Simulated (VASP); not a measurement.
# Na4ZnGaP3O12 (R3c) in VASP: electric field gradients with r2SCAN

Aim: the electric field gradients of Na4ZnGaP3O12 with r2SCAN.

All numbers are computed with VASP 6.6.1; they aren't measurements. Logs are shortened: lines on timing, memory, paths and dates and some standing lists are left out, and cuts for length are marked.

### Step 1. The cell of the first run

The structure is trigonal, space group R3c (No. 161). Conventional cell: a = 8.988 Å, b = 8.988 Å, c = 21.547 Å, α = 90.00°, β = 90.00°, γ = 120.00°. Within 4.1 Å of Na (site symmetry 1) lie 15 O at 2.37 to 4.09 Å and 5 P at 3.03 to 3.69 Å and 2 Zn at 3.15 to 3.93 Å and 2 Ga at 3.29 to 3.90 Å and 2 Na at 3.32 to 3.43 Å. Within 3.5 Å of Na (site symmetry 3) lie 6 O at 2.47 to 2.48 Å and 1 Zn at 3.24 Å and 1 Ga at 3.31 Å and 6 Na at 3.32 to 3.43 Å. Zn (site symmetry 3) has 6 O at 2.00 to 2.21 Å within 2.7 Å. Within 2.6 Å of Ga (site symmetry 3) lie 6 O at 1.99 to 2.07 Å. Within 2.0 Å of P (site symmetry 1) lie 4 O at 1.53 to 1.58 Å. Within 2.1 Å of O (site symmetry 1) lie 1 P at 1.53 Å and 1 Zn at 2.00 Å. Within 2.1 Å of O (site symmetry 1) lie 1 P at 1.57 Å and 1 Ga at 1.99 Å. Within 2.1 Å of O (site symmetry 1) lie 1 P at 1.54 Å.

### Step 2. Electric field gradients, r2SCAN

The input, POSCAR:

```
Na4ZnGaP3O12
1.0
    4.4937560179      2.5944712466      7.1823145833
   -4.4937560179      2.5944712466      7.1823145833
    0.0000000000     -5.1889424932      7.1823145833
Na Zn Ga P O
8 2 2 6 24
Direct
    0.8855333800      0.6179405000      0.2383521700
    0.6179405000      0.2383521700      0.8855333800
    0.2383521700      0.8855333800      0.6179405000
    0.3855333800      0.7383521700      0.1179405000
    0.7383521700      0.1179405000      0.3855333800
    0.1179405000      0.3855333800      0.7383521700
    0.4968880300      0.4968880300      0.4968880300
    0.9968880300      0.9968880300      0.9968880300
    0.3466222700      0.3466222700      0.3466222700
    0.8466222700      0.8466222700      0.8466222700
    0.6503683000      0.6503683000      0.6503683000
    0.1503683000      0.1503683000      0.1503683000
    0.5444651500      0.9507728400      0.2586471900
    0.9507728400      0.2586471900      0.5444651500
    0.2586471900      0.5444651500      0.9507728400
    0.0444651500      0.7586471900      0.4507728400
    0.7586471900      0.4507728400      0.0444651500
    0.4507728400      0.0444651500      0.7586471900
    0.5241738700      0.1140681000      0.2934710000
    0.1140681000      0.2934710000      0.5241738700
    0.2934710000      0.5241738700      0.1140681000
    0.0241738700      0.7934710000      0.6140681000
    0.7934710000      0.6140681000      0.0241738700
    0.6140681000      0.0241738700      0.7934710000
    0.4821588000      0.8709205900      0.7256877500
    0.8709205900      0.7256877500      0.4821588000
    0.7256877500      0.4821588000      0.8709205900
    0.9821588000      0.2256877500      0.3709205900
    0.2256877500      0.3709205900      0.9821588000
    0.3709205900      0.9821588000      0.2256877500
    0.4213394200      0.2220712600      0.5963786200
    0.2220712600      0.5963786200      0.4213394200
    0.5963786200      0.4213394200      0.2220712600
    0.9213394200      0.0963786200      0.7220712600
    0.0963786200      0.7220712600      0.9213394200
    0.7220712600      0.9213394200      0.0963786200
    0.5582180100      0.7721038000      0.4298189900
    0.7721038000      0.4298189900      0.5582180100
    0.4298189900      0.5582180100      0.7721038000
    0.0582180100      0.9298189900      0.2721038000
    0.9298189900      0.2721038000      0.0582180100
    0.2721038000      0.0582180100      0.9298189900
```

The input, INCAR.step1:

```
PREC = Accurate
ENCUT = 520
ISMEAR = -1
SIGMA = 0.02
LREAL = Auto
LASPH = T
NELM = 60
NBANDS = 167
GGA = PE
ALGO = Normal
EDIFF = 1E-4
LWAVE = T
LCHARG = F
LUSENCCL = F
```

The input, INCAR.step2:

```
PREC = Accurate
ENCUT = 520
EDIFF = 1E-8
ISMEAR = -1
SIGMA = 0.02
LREAL = Auto
LASPH = T
NELM = 60
ALGO = Normal
ISIF = 2
LWAVE = F
LCHARG = F
METAGGA = R2SCAN
LMIXTAU = T
LEFG = T
NBANDS = 167
ISTART = 1
LUSENCCL = F
```

The input, KPOINTS:

```
regular mesh
0
Gamma
  3 3 3
```

Potentials or basis: VASP PAW PBE potentials, release 64 (Na_pv, Zn, Ga_d, P, O).

Command:

```
$ cat potpaw_PBE.64/Na_pv/POTCAR potpaw_PBE.64/Zn/POTCAR potpaw_PBE.64/Ga_d/POTCAR potpaw_PBE.64/P/POTCAR potpaw_PBE.64/O/POTCAR > POTCAR
$ cp INCAR.step1 INCAR
$ mpirun -np 1 vasp_std > vasp.out
$ cp INCAR.step2 INCAR
$ mpirun -np 1 vasp_std > vasp.out
```

OUTCAR:

```text
PREC = Accurate
   ENCUT = 520
   EDIFF = 1E-8
   ISMEAR = -1
   LREAL = Auto
   LASPH = T
   NELM = 60
   ISIF = 2
   METAGGA = R2SCAN
   ISTART = 1

 ion  position               nearest neighbor table
   1  0.886  0.618  0.238-  36 2.37
   2  0.618  0.238  0.886-  34 2.37
   3  0.238  0.886  0.618-  35 2.37
   4  0.386  0.738  0.118-  32 2.37
   5  0.738  0.118  0.386-  33 2.37
   6  0.118  0.386  0.738-  31 2.37
   7  0.497  0.497  0.497-
   8  0.997  0.997  0.997-
   9  0.347  0.347  0.347-  20 2.00  21 2.00  19 2.00  33 2.21  31 2.21  32 2.21
  10  0.847  0.847  0.847-  23 2.00  22 2.00  24 2.00  34 2.21  36 2.21  35 2.21
  11  0.650  0.650  0.650-  26 1.99  27 1.99  25 1.99  39 2.07  37 2.07  38 2.07
  12  0.150  0.150  0.150-  29 1.99  28 1.99  30 1.99  40 2.07  42 2.07  41 2.07
  13  0.544  0.951  0.259-  19 1.53  36 1.54  30 1.57  37 1.58
  14  0.951  0.259  0.544-  20 1.53  34 1.54  28 1.57  38 1.58
  15  0.259  0.544  0.951-  21 1.53  35 1.54  29 1.57  39 1.58
  16  0.044  0.759  0.451-  22 1.53  32 1.54  26 1.57  40 1.58
  17  0.759  0.451  0.044-  23 1.53  33 1.54  27 1.57  41 1.58
  18  0.451  0.044  0.759-  24 1.53  31 1.54  25 1.57  42 1.58
  19  0.524  0.114  0.293-  13 1.53   9 2.00
  20  0.114  0.293  0.524-  14 1.53   9 2.00
  21  0.293  0.524  0.114-  15 1.53   9 2.00
  22  0.024  0.793  0.614-  16 1.53  10 2.00
  23  0.793  0.614  0.024-  17 1.53  10 2.00
  24  0.614  0.024  0.793-  18 1.53  10 2.00
  25  0.482  0.871  0.726-  18 1.57  11 1.99
  26  0.871  0.726  0.482-  16 1.57  11 1.99
  27  0.726  0.482  0.871-  17 1.57  11 1.99
  28  0.982  0.226  0.371-  14 1.57  12 1.99
  29  0.226  0.371  0.982-  15 1.57  12 1.99
  30  0.371  0.982  0.226-  13 1.57  12 1.99
  31  0.421  0.222  0.596-  18 1.54   9 2.21   6 2.37
  32  0.222  0.596  0.421-  16 1.54   9 2.21   4 2.37
  33  0.596  0.421  0.222-  17 1.54   9 2.21   5 2.37
  34  0.921  0.096  0.722-  14 1.54  10 2.21   2 2.37
  35  0.096  0.722  0.921-  15 1.54  10 2.21   3 2.37
  36  0.722  0.921  0.096-  13 1.54  10 2.21   1 2.37
  37  0.558  0.772  0.430-  13 1.58  11 2.07
  38  0.772  0.430  0.558-  14 1.58  11 2.07
  39  0.430  0.558  0.772-  15 1.58  11 2.07
  40  0.058  0.930  0.272-  16 1.58  12 2.07
  41  0.930  0.272  0.058-  17 1.58  12 2.07
  42  0.272  0.058  0.930-  18 1.58  12 2.07
[... 1186 lines left out ...]
------------------------ aborting loop because EDIFF is reached ----------------------------------------

  FORCE on cell =-STRESS in cart. coord.  units (eV):
  Direction    XX          YY          ZZ          XY          YZ          ZX
  --------------------------------------------------------------------------------------
  -------------------------------------------------------------------------------------
  Total      -20.2275822    -20.2275822    -19.0044426      0.0000000     -0.0000000     -0.0000000
  in kB      -64.5030919    -64.5030919    -60.6026611      0.0000000     -0.0000000     -0.0000000
  external PRESSURE =     -63.2029483 kB  Pullay stress =       0.0000000 kB

 VOLUME and BASIS-vectors are now :
 -----------------------------------------------------------------------------
  energy-cutoff  :      520.00
  volume of cell :      502.43
      direct lattice vectors                 reciprocal lattice vectors
     4.493756018  2.594471247  7.182314583     0.111265498  0.064239165  0.046410294
    -4.493756018  2.594471247  7.182314583    -0.111265498  0.064239165  0.046410294
     0.000000000 -5.188942493  7.182314583     0.000000000 -0.128478330  0.046410294

 POSITION                                       TOTAL-FORCE (eV/Angst)
 -----------------------------------------------------------------------------------
      1.20250      2.66392     12.51034        -0.010480     -0.023181     -0.020641
      1.70578     -2.37336     12.51034        -0.014835      0.020667     -0.020641
     -2.90827     -0.29057     12.51034         0.025316      0.002514     -0.020641
     -1.58548      2.30390      8.91919        -0.025316      0.002514     -0.020641
      2.78798      0.22112      8.91919         0.014835      0.020667     -0.020641
     -1.20250     -2.52502      8.91919         0.010480     -0.023181     -0.020641
[... 34 lines left out ...]
      2.95561      2.81626      9.05073        -0.510754      0.021335      0.047085
      0.96115     -3.96777      9.05073         0.273854      0.431658      0.047085
 -----------------------------------------------------------------------------------
    total drift:                                0.000000     -0.000001      0.040966

  FREE ENERGIE OF THE ION-ELECTRON SYSTEM (eV)
  ---------------------------------------------------
  free  energy   TOTEN  =      -364.7085292856 eV

  energy  without entropy=     -364.7085292856  energy(sigma->0) =     -364.70852929

 Electric field gradients (V/A^2)
---------------------------------------------------------------------
 ion       V_xx      V_yy      V_zz      V_xy      V_xz      V_yz
---------------------------------------------------------------------
   1       4.109    -7.268     3.160     3.685    -0.127     6.079
   2      -7.616     4.456     3.160     3.084     5.328    -2.929
   3      -1.232    -1.927     3.160    -6.769    -5.201    -3.150
   4      -1.232    -1.927     3.160     6.769     5.201    -3.150
   5      -7.616     4.456     3.160    -3.084    -5.328    -2.929
   6       4.109    -7.268     3.160    -3.685     0.127     6.079
[... 34 lines left out ...]
  41      98.064   -64.336   -33.727   -12.579    29.541    -1.965
  42     -12.843    46.570   -33.727    76.611   -16.472   -24.601
---------------------------------------------------------------------

 Electric field gradients after diagonalization (V/A^2)
 (convention: |V_zz| > |V_xx| > |V_yy|)
----------------------------------------------------------------------
 ion       V_xx      V_yy      V_zz     asymmetry (V_yy - V_xx)/ V_zz
----------------------------------------------------------------------
   1       6.910     3.933   -10.843       0.275
   2       6.910     3.933   -10.843       0.275
   3       6.910     3.933   -10.843       0.275
   4       6.910     3.933   -10.843       0.275
   5       6.910     3.933   -10.843       0.275
   6       6.910     3.933   -10.843       0.275
[... 34 lines left out ...]
  41     -65.309   -40.026   105.335       0.240
  42     -65.309   -40.026   105.335       0.240
----------------------------------------------------------------------

           NMR quadrupolar parameters

 Cq : quadrupolar parameter    Cq=e*Q*V_zz/h
 eta: asymmetry parameters     (V_yy - V_xx)/ V_zz
 Q  : nuclear electric quadrupole moment in mb (millibarn)
----------------------------------------------------------------------
 ion       Cq(MHz)       eta       Q (mb)
----------------------------------------------------------------------
   1      -0.026       0.275       1.000
   2      -0.026       0.275       1.000
   3      -0.026       0.275       1.000
   4      -0.026       0.275       1.000
   5      -0.026       0.275       1.000
   6      -0.026       0.275       1.000
[... 34 lines left out ...]
  41       0.255       0.240       1.000
  42       0.255       0.240       1.000
----------------------------------------------------------------------
```

OUTCAR.step1:

```text
PREC = Accurate
   ENCUT = 520
   ISMEAR = -1
   LREAL = Auto
   LASPH = T
   NELM = 60
[... 1257 lines left out ...]
      2.78798      0.22112      8.91919         0.052727     -0.022751     -0.007154
     -1.20250     -2.52502      8.91919        -0.046067     -0.034287     -0.007154
[... 34 lines left out ...]
      2.95561      2.81626      9.05073        -0.076889      0.013675     -0.088082
      0.96115     -3.96777      9.05073         0.050287      0.059750     -0.088082
 -----------------------------------------------------------------------------------
    total drift:                                0.000000     -0.000001     -0.029719

  FREE ENERGIE OF THE ION-ELECTRON SYSTEM (eV)
  ---------------------------------------------------
  free  energy   TOTEN  =      -258.5996456789 eV

  energy  without entropy=     -258.5996456789  energy(sigma->0) =     -258.59964568
```

OSZICAR.step1:

```text
N       E                     dE             d eps       ncg     rms          rms(c)
DAV:   1     0.476968029718E+04    0.47697E+04   -0.12241E+05  2004   0.213E+03
DAV:   2     0.768790963471E+03   -0.40009E+04   -0.38314E+04  2188   0.655E+02
DAV:   3    -0.193937714865E+03   -0.96273E+03   -0.92582E+03  2270   0.282E+02
DAV:   4    -0.290272710643E+03   -0.96335E+02   -0.95105E+02  2632   0.963E+01
DAV:   5    -0.294473082834E+03   -0.42004E+01   -0.41802E+01  2784   0.210E+01    0.563E+01
DAV:   6    -0.256923180483E+03    0.37550E+02   -0.13087E+02  3520   0.684E+01    0.284E+01
DAV:   7    -0.258802540377E+03   -0.18794E+01   -0.30990E+01  2376   0.159E+01    0.114E+01
DAV:   8    -0.258617143803E+03    0.18540E+00   -0.38065E+00  2800   0.140E+01    0.431E+00
DAV:   9    -0.258586476284E+03    0.30668E-01   -0.70197E-01  2872   0.109E+01    0.137E+00
DAV:  10    -0.258593720447E+03   -0.72442E-02   -0.21188E-01  2552   0.153E+00    0.414E-01
DAV:  11    -0.258598115005E+03   -0.43946E-02   -0.27334E-02  3256   0.134E+00    0.312E-01
DAV:  12    -0.258598949085E+03   -0.83408E-03   -0.59541E-03  2240   0.309E-01    0.199E-01
DAV:  13    -0.258599638653E+03   -0.68957E-03   -0.28111E-03  2824   0.512E-01    0.635E-02
DAV:  14    -0.258599645679E+03   -0.70259E-05   -0.78378E-04  2176   0.155E-01
   1 F= -.25859965E+03 E0= -.25859965E+03  d E =-.355807E-12
```

Run time: 9.6 min. Hardware: 1 × NVIDIA H100 80GB with 1 thread of AMD EPYC 7R13 (Zen 3), shared host; peak memory 1.9 GiB.

Results:

| Item | Value |
| --- | --- |
| Free energy | -364.7085 eV |
| Pressure | -6.3 GPa |
| Largest force | 0.574 eV/Å |
| Band gap on the k mesh | 4.10 eV |
| Largest electric field gradient by atom | Na -10.8, -12.3 (each value once); Zn +39.8; Ga +11.1; P +19.0; O +91.8, +115.6, +95.5, +105.3 (each value once) V/Å² |

Forces on the atoms (eV/Å):
```
Na  -0.010 -0.023 -0.021
Na  -0.015  0.021 -0.021
Na   0.025  0.003 -0.021
Na  -0.025  0.003 -0.021
Na   0.015  0.021 -0.021
Na   0.010 -0.023 -0.021
Na   0.000  0.000 -0.005
Na   0.000  0.000 -0.005
Zn   0.000  0.000  0.158
Zn   0.000  0.000  0.158
Ga   0.000  0.000 -0.237
Ga   0.000  0.000 -0.237
P    0.065 -0.099  0.073
P   -0.118 -0.007  0.073
P    0.053  0.106  0.073
P   -0.053  0.106  0.073
P    0.118 -0.007  0.073
P   -0.065 -0.099  0.073
O    0.147 -0.198 -0.518
O   -0.245 -0.028 -0.518
O    0.098  0.226 -0.518
O   -0.098  0.226 -0.518
O    0.245 -0.028 -0.518
O   -0.147 -0.198 -0.518
O   -0.111  0.152  0.420
O    0.187  0.020  0.420
O   -0.076 -0.172  0.420
O    0.076 -0.172  0.420
O   -0.187  0.020  0.420
O    0.111  0.152  0.420
O    0.334 -0.329  0.027
O   -0.452 -0.125  0.027
O    0.118  0.454  0.027
O   -0.118  0.454  0.027
O    0.452 -0.125  0.027
O   -0.334 -0.329  0.027
O   -0.274  0.432  0.047
O    0.511  0.021  0.047
O   -0.237 -0.453  0.047
O    0.237 -0.453  0.047
O   -0.511  0.021  0.047
O    0.274  0.432  0.047
```

Electric field gradients, principal values (V/Å²):
```tsv
atom	least	middle	greatest (by size)
1 Na	3.933	6.910	-10.843
2 Na	3.933	6.910	-10.843
3 Na	3.933	6.910	-10.843
4 Na	3.933	6.910	-10.843
5 Na	3.933	6.910	-10.843
6 Na	3.933	6.910	-10.843
7 Na	6.130	6.130	-12.260
8 Na	6.130	6.130	-12.260
9 Zn	-19.877	-19.877	39.754
10 Zn	-19.877	-19.877	39.754
11 Ga	-5.537	-5.537	11.074
12 Ga	-5.537	-5.537	11.074
13 P	-1.582	-17.454	19.036
14 P	-1.582	-17.454	19.036
15 P	-1.582	-17.454	19.036
16 P	-1.582	-17.454	19.036
17 P	-1.582	-17.454	19.036
18 P	-1.582	-17.454	19.036
19 O	-34.443	-57.367	91.810
20 O	-34.443	-57.367	91.810
21 O	-34.443	-57.367	91.810
22 O	-34.443	-57.367	91.810
23 O	-34.443	-57.367	91.810
24 O	-34.443	-57.367	91.810
25 O	-47.555	-68.073	115.628
26 O	-47.555	-68.073	115.628
27 O	-47.555	-68.073	115.628
28 O	-47.555	-68.073	115.628
29 O	-47.555	-68.073	115.628
30 O	-47.555	-68.073	115.628
31 O	-39.242	-56.225	95.467
32 O	-39.242	-56.225	95.467
33 O	-39.242	-56.225	95.467
34 O	-39.242	-56.225	95.467
35 O	-39.242	-56.225	95.467
36 O	-39.242	-56.225	95.467
37 O	-40.026	-65.309	105.335
38 O	-40.026	-65.309	105.335
39 O	-40.026	-65.309	105.335
40 O	-40.026	-65.309	105.335
41 O	-40.026	-65.309	105.335
42 O	-40.026	-65.309	105.335
```

Caveat: the cell stands under tension; without QUAD_EFG the Cq values of the log hold for a quadrupole moment of 1 mb, not for the nuclei; the PAW data sets were made with another functional, which shifts forces and pressure a little.
